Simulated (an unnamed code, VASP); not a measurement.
# Two plane-wave programs on Y

```
Y
1.0
     3.29127    0.00000    0.00000
     0.00000    3.29127    0.00000
     0.00000    0.00000    3.29127
Y
1
Direct
  0.00000 0.00000 0.00000
```

Alike in both runs: task single point; functional r2SCAN; k mesh 16 × 16 × 16; occupations fermi-dirac, width 0.05 eV; collinear spin.

```csv
,VASP,unnamed code
version,VASP 6.6.1,unnamed code
potentials or method,"VASP PAW PBE potentials, release 64 (Y_sv)","plane waves (500 eV) with PAW, scalar-relativistic"
plane-wave cutoff (eV),520,500
valence electrons in the cell,11,11
```

VASP gave:

- net moment per atom (μB): 0.93
- size of the moment on the site where the two differ most (μB): 0.68

Problem. What did the unnamed code give for the same quantities?

Solution. net moment per atom (μB): 0.93; size of the moment on the site where the two differ most (μB): 0.59.

VASP's potentials were made for PBE, not for r2SCAN. Site moments also hang on the region over which each program counts them. The functional is the same, so the differences come from potentials, cutoffs and numerics. The unnamed code's warnings: stability check not made.

How long it took:

- unnamed code: 4.4 s of wall time on 2 threads of an AMD EPYC 9R45 (Zen 5), started by `dft run input.yaml --threads 2 --pin off --max-ram 6144MiB --backend cpu --events-out ev --progress --plain --runs-dir out`.

Each run was timed once on a shared host, so it is rough. A time includes anything else that the run computed. The unnamed code was a development build. These times show the scale of the cost.
